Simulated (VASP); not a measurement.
The system is TiTe2, a slab with vacuum.

```xyz
3
Lattice="3.7674 0.0000 0.0000 -1.8837 3.2626 0.0000 0.0000 0.0000 31.5740" Properties=species:S:1:pos:R:3 pbc="T T T"
Ti    0.0000    2.1751    9.0000
Te    1.8837    1.0875   10.7620
Te    1.8837    1.0875    7.2380
```

Program: VASP 6.6.1. Alike in all runs: task single point; no spin polarisation; cell as given; cutoff (eV) 520; smearing gaussian 0.01 eV.

Problem. Order these runs on this cell by their band gap on the k mesh, lowest first.
A. level r2SCAN; potentials or basis VASP PAW PBE potentials, release 64 (Ti_sv, Te); k mesh 12 × 12 × 1
B. level r2SCAN0; potentials or basis VASP PAW PBE potentials, release 64 (Ti_sv, Te); k mesh 6 × 6 × 1; grid for exact exchange (PRECFOCK) Normal; share of exact exchange 0.25
C. level LDA; potentials or basis VASP PAW LDA potentials, release 64 (Ti_sv, Te); k mesh 12 × 12 × 1

Solution. C (0.17 eV), A (0.56 eV), B (1.99 eV).

Caveats: spin-orbit coupling is left out, which moves the levels of the heavy elements.

A k mesh can miss the band edges.

Cost: 3 timed runs behind this (inputs of 3 atoms) took 4.4 to 59 min of wall time each, on one MPI rank of Intel Xeon Platinum 8259CL (Skylake/Cascade Lake) or Intel Xeon Platinum 8375C (Ice Lake). The hosts were shared with other jobs.
